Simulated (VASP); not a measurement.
# GaN in VASP: a series of runs

The runs below take GaN through single point, with LDA.

Everything below comes from runs of VASP 6.6.1. Logs are shortened: lines on timing, memory, paths and dates and some standing lists are left out, and cuts for length are marked.

## 1. The cell of the first run

The cell holds a slab with vacuum, 2 atoms: a = 3.100 Å, b = 3.100 Å, c = 28.000 Å, α = 90.00°, β = 90.00°, γ = 120.00°.

## 2. Single point, LDA

Contents of INCAR:

```
ALGO = Normal
DIPOL = 0.5 0.5 0.500
EDIFF = 1E-6
ENCUT = 520
GGA = CA
GGA_COMPAT = F
IDIPOL = 3
ISIF = 2
ISMEAR = 0
LASPH = T
LCHARG = F
LDIPOL = T
LREAL = F
LWAVE = F
NBANDS = 16
NELM = 120
NELMDL = -8
PREC = Accurate
SIGMA = 0.02
```

Contents of KPOINTS:

```
k-points
0
Gamma
  12 12 1
```

Contents of POSCAR:

```
GaN
1.0
    3.1000000000      0.0000000000      0.0000000000
   -1.5500000000      2.6846787517      0.0000000000
    0.0000000000      0.0000000000     28.0000000000
Ga N
1 1
Direct
    0.3333333333      0.6666666667      0.5025535714
    0.6666666667      0.3333333333      0.4974464286
```

Potentials or basis: VASP PAW LDA potentials, release 64 (Ga_d, N).

The run is started by

```
cat potpaw_LDA.64/Ga_d/POTCAR potpaw_LDA.64/N/POTCAR > POTCAR
mpirun -np 1 vasp_std > vasp.out
```

OUTCAR:

```text
EDIFF = 1E-6
   ENCUT = 520
   GGA = CA
   ISIF = 2
   ISMEAR = 0
   LASPH = T
   LREAL = F
   NELM = 120
   NELMDL = -8
   PREC = Accurate

 ion  position               nearest neighbor table
   1  0.333  0.667  0.503-   2 1.80   2 1.80   2 1.80
   2  0.667  0.333  0.497-   1 1.80   1 1.80   1 1.80

  LATTYP: Found a hexagonal cell.
 ALAT       =     3.1000000000
 C/A-ratio  =     9.0322580645

  Lattice vectors:

 A1 = (   3.1000000000,   0.0000000000,   0.0000000000)
 A2 = (  -1.5500000000,   2.6846787517,   0.0000000000)
 A3 = (   0.0000000000,   0.0000000000,  28.0000000000)

Analysis of symmetry for initial positions (statically):
=====================================================================
 Subroutine PRICEL returns:
 Original cell was already a primitive cell.

 Routine SETGRP: Setting up the symmetry group for a
 hexagonal supercell.

 Subroutine GETGRP returns: Found  6 space group operations
 (whereof  6 operations were pure point group operations)
 out of a pool of 24 trial point group operations.

The static configuration has the point symmetry C_3v.

Analysis of symmetry for dynamics (positions and initial velocities):
=====================================================================
 Subroutine PRICEL returns:
 Original cell was already a primitive cell.

 Routine SETGRP: Setting up the symmetry group for a
 hexagonal supercell.

 Subroutine GETGRP returns: Found  6 space group operations
 (whereof  6 operations were pure point group operations)
 out of a pool of 24 trial point group operations.

The dynamic configuration has the point symmetry C_3v.

 Subroutine INISYM returns: Found  6 space group operations
 (whereof  6 operations are pure point group operations),
 and found     1 'primitive' translations

----------------------------------------------------------------------------------------

                                     Primitive cell

  volume of cell :     233.0301

  direct lattice vectors                    reciprocal lattice vectors
     3.100000000  0.000000000  0.000000000     0.322580645  0.186242022  0.000000000
    -1.550000000  2.684678752  0.000000000     0.000000000  0.372484045  0.000000000
     0.000000000  0.000000000 28.000000000     0.000000000  0.000000000  0.035714286

  length of vectors
     3.100000000  3.100000000 28.000000000     0.372484045  0.372484045  0.035714286

  position of ions in fractional coordinates (direct lattice)
     0.333333333  0.666666667  0.502553571
     0.666666667  0.333333333  0.497446429

  ion indices of the primitive-cell ions
   primitive index   ion index
                 1           1
                 2           2

----------------------------------------------------------------------------------------

 KPOINTS: k-points

Automatic generation of k-mesh.
 Grid dimensions read from file:
 generate k-points for:   12   12    1

 Generating k-lattice:

  Cartesian coordinates                     Fractional coordinates (reciprocal lattice)
     0.026881720  0.015520169  0.000000000     0.083333333 -0.000000000  0.000000000
     0.000000000  0.031040337  0.000000000     0.000000000  0.083333333  0.000000000
     0.000000000  0.000000000  0.035714286     0.000000000  0.000000000  1.000000000

  Length of vectors
     0.031040337  0.031040337  0.035714286

  Shift w.r.t. Gamma in fractional coordinates (k-lattice)
     0.000000000  0.000000000  0.000000000

 Subroutine IBZKPT returns following result:
 ===========================================

 Found     19 irreducible k-points:

 Following reciprocal coordinates:
            Coordinates               Weight
  0.000000  0.000000  0.000000      1.000000
  0.083333  0.000000  0.000000      6.000000
  0.166667  0.000000  0.000000      6.000000
  0.250000  0.000000  0.000000      6.000000
  0.333333  0.000000  0.000000      6.000000
  0.416667  0.000000  0.000000      6.000000
[... 11 lines left out ...]
  0.333333  0.250000  0.000000     12.000000
  0.333333  0.333333  0.000000      2.000000
   k-points           NKPTS =     19   k-points in BZ     NKDIM =     19   number of bands    NBANDS=     16
   number of dos      NEDOS =    301   number of ions     NIONS =      2
   total plane-waves  NPLWV = 120960
   dimension x,y,z NGX =    24 NGY =   24 NGZ =  210
   dimension x,y,z NGXF=    48 NGYF=   48 NGZF=  420
   ions per type =               1   1
   NGX,Y,Z   is equivalent  to a cutoff of  12.87, 12.87, 12.47 a.u.
   NGXF,Y,Z  is equivalent  to a cutoff of  25.74, 25.74, 24.94 a.u.
 SYSTEM =  unknown system
   PREC   = accura    normal or accurate (medium, high low for compatibility)
   ISTART =      0    job   : 0-new  1-cont  2-samecut
   ICHARG =      2    charge: 1-file 2-atom 10-const
   ISPIN  =      1    spin polarized calculation?
   LNONCOLLINEAR =      F non collinear calculations
   LSORBIT =      F    spin-orbit coupling
   LASPH  =      T    aspherical Exc in radial PAW
   ENCUT  =  520.0 eV  38.22 Ry    6.18 a.u.   5.76  5.76 52.06*2*pi/ulx,y,z
   NELM   =    120;   NELMIN=  2; NELMDL= -8     # of ELM steps
   EDIFF  = 0.1E-05   stopping-criterion for ELM
   LREAL  =      F    real-space projection
   EDIFFG = 0.1E-04   stopping-criterion for IOM
   NSW    =      0    number of steps for IOM
   IBRION =     -1    ionic relax: 0-MD 1-quasi-New 2-CG
   NFREE  =      0    steps in history (QN), initial steepest desc. (CG)
   ISIF   =      2    stress and relaxation
   ISYM   =      2    0-nonsym 1-usesym 2-fastsym
   POTIM  = 0.5000    time-step for ionic-motion
   TEBEG  =    0.0;   TEEND  =   0.0 temperature during run
   PSTRESS=    0.0 pullay stress
   NELECT =      18.0000    total number of electrons
   NUPDOWN=      -1.0000    fix difference up-down
   EMIN   =  10.00;   EMAX   =-10.00  energy-range for DOS
   EFERMI =   0.00;   METHOD = LEGACY
   ISMEAR =     0;   SIGMA  =   0.02  broadening in eV -4-tet -1-fermi 0-gaus
   EFERMI_NEDOS =   21; number of points for ismear=-14 and -15
   IALGO  =     38    algorithm
   IMIX   =      4    mixing-type and parameters
     AMIX     =   0.40;   BMIX     =  1.00
     AMIX_MAG =   1.60;   BMIX_MAG =  1.00
  volume/ion in A,a.u.               =     116.52       786.28
  Fermi-wavevector in a.u.,A,eV,Ry     =   0.697207  1.317530  6.613757  0.486097
  Thomas-Fermi vector in A             =   1.780470
   LORBIT       =      0    0 simple, 1 ext, 2 COOP (PROOUT), +10 PAW based schemes
   GGA     = CA    functional components
   LHFCALC =     F    Hartree Fock is set to
   AEXX    =    0.0000 exact exchange contribution
   IVDW    =     0    specifies the selected vdW correction
   LEPSILON=     F    determine dielectric tensor
   LRPA    =     F    only Hartree local field effects (RPA)
 non-spin polarized calculation
 Gauss-broadening in eV      SIGMA  =   0.02
  energy-cutoff  :      520.00
  volume of cell :      233.03
 maximum number of plane-waves:      6316
 NGX is ok and might be reduce to    24
   NGX = 11   NGY = 11   NGZ =105

 number of electron      18.0000008 magnetization

 dipolmoment           0.000000      0.000000     -0.042121 electrons x Angstroem

 Free energy of the ion-electron system (eV)
  ---------------------------------------------------
  ext. energy  EPLUGINS =         0.00000000
  ---------------------------------------------------
  free energy    TOTEN  =       -12.86039774 eV

  energy without entropy =      -12.86039774  energy(sigma->0) =      -12.86039774

 E-fermi :  -4.5244     XC(G=0):  -1.6835

 val. band max:       -4.6507862126   @ k =   0.3333   0.3333   0.0000
 cond. band min:      -2.0215742518   @ k =   0.0000   0.0000   0.0000
 fundamental gap:      2.6292119608
 Fermi energy:        -4.5244268814

 k-point     1 :       0.0000    0.0000    0.0000
  band No.  band energies     occupation
      1     -20.2342      2.00000
      2     -18.0483      2.00000
      3     -18.0483      2.00000
      4     -17.6440      2.00000
      5     -17.6440      2.00000
      6     -16.9704      2.00000
[... 8 lines left out ...]
     15       1.9397      0.00000
     16       2.2401      0.00000

 k-point     2 :       0.0833    0.0000    0.0000
  band No.  band energies     occupation
      1     -20.1696      2.00000
      2     -18.0485      2.00000
      3     -18.0232      2.00000
      4     -17.6560      2.00000
      5     -17.6453      2.00000
      6     -16.9355      2.00000
[... 8 lines left out ...]
     15       2.1062      0.00000
     16       2.3604      0.00000

 k-point     3 :       0.1667    0.0000    0.0000
  band No.  band energies     occupation
      1     -19.9975      2.00000
      2     -18.0394      2.00000
      3     -17.9538      2.00000
      4     -17.6881      2.00000
      5     -17.6487      2.00000
      6     -16.8234      2.00000
[... 8 lines left out ...]
     15       2.5673      0.00000
     16       2.7143      0.00000

 k-point     4 :       0.2500    0.0000    0.0000
  band No.  band energies     occupation
      1     -19.7804      2.00000
      2     -18.0020      2.00000
      3     -17.8576      2.00000
      4     -17.7298      2.00000
      5     -17.6514      2.00000
      6     -16.6096      2.00000
[... 8 lines left out ...]
     15       3.1985      0.00000
     16       3.2650      0.00000

 k-point     5 :       0.3333    0.0000    0.0000
  band No.  band energies     occupation
      1     -19.5972      2.00000
      2     -17.9367      2.00000
      3     -17.7679      2.00000
      4     -17.7652      2.00000
      5     -17.6463      2.00000
      6     -16.2692      2.00000
[... 8 lines left out ...]
     15       3.9516      0.00000
     16       4.0722      0.00000

 k-point     6 :       0.4167    0.0000    0.0000
  band No.  band energies     occupation
      1     -19.4915      2.00000
      2     -17.8811      2.00000
      3     -17.7883      2.00000
      4     -17.7159      2.00000
      5     -17.6215      2.00000
      6     -15.8649      2.00000
[... 8 lines left out ...]
     15       5.0510      0.00000
     16       5.2201      0.00000

 k-point     7 :       0.5000    0.0000    0.0000
  band No.  band energies     occupation
      1     -19.4593      2.00000
      2     -17.8650      2.00000
      3     -17.7895      2.00000
      4     -17.7062      2.00000
      5     -17.6034      2.00000
      6     -15.6577      2.00000
[... 8 lines left out ...]
     15       5.8494      0.00000
     16       5.9303      0.00000

 k-point     8 :       0.0833    0.0833    0.0000
  band No.  band energies     occupation
      1     -20.0511      2.00000
      2     -18.0467      2.00000
      3     -17.9735      2.00000
      4     -17.6775      2.00000
      5     -17.6482      2.00000
      6     -16.8618      2.00000
[... 8 lines left out ...]
     15       2.4248      0.00000
     16       2.5999      0.00000

 k-point     9 :       0.1667    0.0833    0.0000
  band No.  band energies     occupation
      1     -19.8558      2.00000
      2     -18.0293      2.00000
      3     -17.8860      2.00000
      4     -17.7131      2.00000
      5     -17.6526      2.00000
      6     -16.6966      2.00000
[... 8 lines left out ...]
     15       2.9686      0.00000
     16       3.1001      0.00000
[... 77 lines left out ...]
 k-point    14 :       0.2500    0.1667    0.0000
  band No.  band energies     occupation
      1     -19.5253      2.00000
      2     -17.9623      2.00000
      3     -17.7746      2.00000
      4     -17.7311      2.00000
      5     -17.6480      2.00000
      6     -16.0713      2.00000
[... 8 lines left out ...]
     15       4.3535      0.00000
     16       4.4881      0.00000

 k-point    15 :       0.3333    0.1667    0.0000
  band No.  band energies     occupation
      1     -19.4336      2.00000
      2     -17.9116      2.00000
      3     -17.7911      2.00000
      4     -17.7177      2.00000
      5     -17.6264      2.00000
      6     -15.6494      2.00000
[... 8 lines left out ...]
     15       5.3549      0.00000
     16       5.5870      0.00000

 k-point    16 :       0.4167    0.1667    0.0000
  band No.  band energies     occupation
      1     -19.4046      2.00000
      2     -17.8893      2.00000
      3     -17.7961      2.00000
      4     -17.7169      2.00000
      5     -17.6180      2.00000
      6     -15.4438      2.00000
[... 8 lines left out ...]
     15       6.2225      0.00000
     16       6.3549      0.00000

 k-point    17 :       0.2500    0.2500    0.0000
  band No.  band energies     occupation
      1     -19.4246      2.00000
      2     -17.9326      2.00000
      3     -17.7850      2.00000
      4     -17.7241      2.00000
      5     -17.6325      2.00000
      6     -15.6468      2.00000
[... 8 lines left out ...]
     15       5.2219      0.00000
     16       5.4424      0.00000

 k-point    18 :       0.3333    0.2500    0.0000
  band No.  band energies     occupation
      1     -19.3725      2.00000
      2     -17.9053      2.00000
      3     -17.7890      2.00000
      4     -17.7307      2.00000
      5     -17.6279      2.00000
      6     -15.3166      2.00000
[... 8 lines left out ...]
     15       6.1163      0.00000
     16       6.6176      0.00000

 k-point    19 :       0.3333    0.3333    0.0000
  band No.  band energies     occupation
      1     -19.3499      2.00000
      2     -17.9013      2.00000
      3     -17.7847      2.00000
      4     -17.7403      2.00000
      5     -17.6321      2.00000
      6     -15.1776      2.00000
[... 8 lines left out ...]
     15       7.3320      0.00000
     16       7.4767      0.00000

------------------------ aborting loop because EDIFF is reached ----------------------------------------

 vacuum level on the upper side and lower side of the slab       (xc-potential included)        -0.457         0.441

  FORCE on cell =-STRESS in cart. coord.  units (eV):
  Direction    XX          YY          ZZ          XY          YZ          ZX
  --------------------------------------------------------------------------------------
  -------------------------------------------------------------------------------------
  Total        2.2656516      2.2656516     -0.0869527      0.0000000      0.0000000      0.0000000
  in kB       15.5772809     15.5772809     -0.5978355      0.0000000      0.0000000      0.0000000
  external PRESSURE =      10.1855754 kB  Pullay stress =       0.0000000 kB

 VOLUME and BASIS-vectors are now :
 -----------------------------------------------------------------------------
  energy-cutoff  :      520.00
  volume of cell :      233.03
      direct lattice vectors                 reciprocal lattice vectors
     3.100000000  0.000000000  0.000000000     0.322580645  0.186242022  0.000000000
    -1.550000000  2.684678752  0.000000000     0.000000000  0.372484045  0.000000000
     0.000000000  0.000000000 28.000000000     0.000000000  0.000000000  0.035714286

 POSITION                                       TOTAL-FORCE (eV/Angst)
 -----------------------------------------------------------------------------------
     -0.00000      1.78979     14.07150         0.000000      0.000000     -0.526600
      1.55000      0.89489     13.92850        -0.000000     -0.000000      0.526600
 -----------------------------------------------------------------------------------
    total drift:                               -0.000001     -0.000000     -0.000287

  FREE ENERGIE OF THE ION-ELECTRON SYSTEM (eV)
  ---------------------------------------------------
  free  energy   TOTEN  =       -12.8603977412 eV

  energy  without entropy=      -12.8603977412  energy(sigma->0) =      -12.86039774

 vacuum level on the upper side and lower side of the slab         0.537         1.453
```

Wall time 3 min (1 thread of Intel Xeon 8481C, shared host); peak memory 0.3 GiB.

What came out:

| Item | Value |
| --- | --- |
| Free energy | -12.8604 eV |
| Largest force | 0.527 eV/Å |
| Band gap on the k mesh | 2.63 eV (least direct gap 2.65 eV) |

Forces in eV/Å, atoms in the order of the input:
```
Ga   0.000  0.000 -0.527
N    0.000  0.000  0.527
```

Levels at points of the mesh, in eV from the valence-band top:
```tsv
k point	band 6	band 7	band 8	band 9	band 10	band 11	band 12	band 13
(0.00, 0.00, 0.00)	-12.32	-2.97	-0.02	-0.02	2.63	4.93	5.38	5.85
(0.50, 0.00, 0.00)	-11.01	-6.35	-2.08	-0.40	4.62	5.96	8.72	9.44
```

## 3. Single point, LDA

This run uses another cell than the first one.

Contents of INCAR:

```
SYSTEM = GaN
PREC = Accurate
ENCUT = 520
EDIFF = 1E-6
ISMEAR = 0
SIGMA = 0.02
LREAL = .FALSE.
LASPH = .TRUE.
NELM = 120
ALGO = Normal
ISIF = 2
LWAVE = .FALSE.
LCHARG = .TRUE.
LDIPOL = .TRUE.
IDIPOL = 3
DIPOL = 0.5 0.5 0.500
GGA = CA
LELF = .TRUE.
LVHAR = .TRUE.
LVACPOTAV = .TRUE.
NBANDS = 16
GGA_COMPAT = .FALSE.
NELMDL = -8
```

Contents of KPOINTS:

```
regular mesh
0
G
  12 12 1
  0 0 0
```

Contents of POSCAR:

```
GaN
1.0
    3.0390000000      0.0000000000      0.0000000000
   -1.5195000000      2.6318512021      0.0000000000
    0.0000000000      0.0000000000     28.0000000000
Ga N
1 1
Direct
    0.3333333333      0.6666666667      0.5178571429
    0.6666666667      0.3333333333      0.4821428571
```

Potentials or basis: VASP PAW LDA potentials, release 64 (Ga_d, N).

The run is started by

```
cat potpaw_LDA.64/Ga_d/POTCAR potpaw_LDA.64/N/POTCAR > POTCAR
mpirun -np 1 vasp_std > vasp.out
```

It took 1.9 min on 1 thread of Intel Xeon 8481C, shared host; peak memory 0.29 GiB.

The run converged. Its results:

| Quantity | Value |
| --- | --- |
| Free energy | -10.4865 eV |
| Largest force | 4.999 eV/Å |
| Band gap on the k mesh | zero (bands 9 and 10 overlap by 0.24 eV) |

Forces in eV/Å, atoms in the order of the input:
```
Ga   0.000  0.000 -4.999
N    0.000  0.000  4.999
```

Levels at points of the mesh, in eV from the Fermi level:
| k point | band 5 | band 6 | band 7 | band 8 | band 9 | band 10 | band 11 | band 12 | band 13 | band 14 |
| --- | --- | --- | --- | --- | --- | --- | --- | --- | --- | --- |
| (0.00, 0.00, 0.00) | -14.22 | -13.98 | -5.57 | -0.26 | 0.25 | 0.25 | 2.90 | 3.72 | 4.50 | 5.55 |
| (0.50, 0.00, 0.00) | -14.08 | -11.83 | -5.82 | -2.17 | -1.01 | 0.61 | 3.38 | 7.46 | 7.91 | 8.85 |

The gap in the log of VASP goes by the Fermi energy; the results here count the filled bands.